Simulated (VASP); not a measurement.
Set up this calculation in VASP 6.6.1, as the native input.

| Property | Result |
| --- | --- |
| Task | single point |
| Functional | PBE |
| Potentials or basis | VASP PAW PBE potentials, release 64 (Si, O) |
| Cutoff | 520 eV |
| k mesh | 12 × 12 × 1 |
| Occupations | fermi-dirac, width 0.02 eV |
| Spin | no spin polarisation |
| Dipole correction | yes |
| Further INCAR settings | ALGO = Normal; EDIFF = 1e-07; NBANDS = 15 |

The structure of SiO2 lies in POSCAR:

```
SiO2
1.0
    2.4950114547      0.0000000000      0.0000000000
   -1.2475057273      2.1607433025      0.0000000000
    0.0000000000      0.0000000000     28.1290830376
Si O
1 2
Direct
    0.3333333333      0.6666666667      0.3199535508
    0.6666666667      0.3333333333      0.3579923214
    0.6666666667      0.3333333333      0.2819147803
```

This cell differs from its parent crystal: strain -4.0%.

One way to write it, as run:

INCAR

```
SYSTEM = SiO2
  ALGO = Normal
  DIPOL = 0.5 0.5 0.320
  EDIFF = 1E-7
  ENCUT = 520
  GGA = PE
  IDIPOL = 3
  ISIF = 2
  ISMEAR = -1
  LASPH = .TRUE.
  LCHARG = .TRUE.
  LDIPOL = .TRUE.
  LELF = .TRUE.
  LREAL = .FALSE.
  LVACPOTAV = .TRUE.
  LVHAR = .TRUE.
  LWAVE = .FALSE.
  NBANDS = 15
  NELM = 80
  PREC = Accurate
  SIGMA = 0.02
```

KPOINTS

```
k-points
0
G
  12 12 1
  0 0 0
```

Potentials or basis: VASP PAW PBE potentials, release 64 (Si, O).

Command:

```sh
$ cat potpaw_PBE.64/Si/POTCAR potpaw_PBE.64/O/POTCAR > POTCAR
$ mpirun -np 1 vasp_std > vasp.out
```

Results of the run:

```yaml
Largest_force: 0.836 eV/Å
Band_gap_on_the_k_mesh: 4.17 eV, indirect (least direct gap 4.33 eV)
Ionisation_potential_of_the_upper_face: 8.86 eV
```

Caveat: the cell differs from its parent crystal (strain -4.0%).

Run time: 50 s on 1 thread of Intel(R) Xeon(R) 6975P-C (Granite Rapids) (shared host), peak memory 0.27 GiB.
